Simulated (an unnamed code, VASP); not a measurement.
## One calculation of KBr, two programs

```
K Br
1.0
     0.08785    3.32835    3.32835
     3.32835    0.08785    3.32835
     3.32835    3.32835    0.08785
K Br
1 1
Cartesian
  0.0000 0.0000 0.0000
  3.3723 3.3723 3.3723
```

Change from the starting cell: epitaxial_111 strain -1.9%.

Alike in both runs: task single point; functional HSE06; k mesh 4 × 4 × 4; no spin polarisation.

|  | VASP | unnamed code |
| --- | --- | --- |
| version | VASP 6.6.1 | unnamed code |
| potentials or method | VASP PAW PBE potentials, release 64 (K_sv, Br) | plane waves, PAW |
| plane-wave cutoff (eV) | 520 | 420 |
| occupations | gaussian, width 0.01 eV | fixed |
| valence electrons in the cell | 16 | 16 |

|  | VASP | unnamed code | unnamed code less VASP |
| --- | --- | --- | --- |
| gap on the k mesh at the Fermi level (eV) | 5.60 | 5.60 | +0.003 |
| pressure (GPa) | 0.7 | 0.7 | -0.03 |
| traceless stress, the component that is largest in VASP (GPa) | -0.15 | -0.15 | -0.001 |

The unnamed code's warnings: stress exchange threshold loose, stress scf threshold loose.
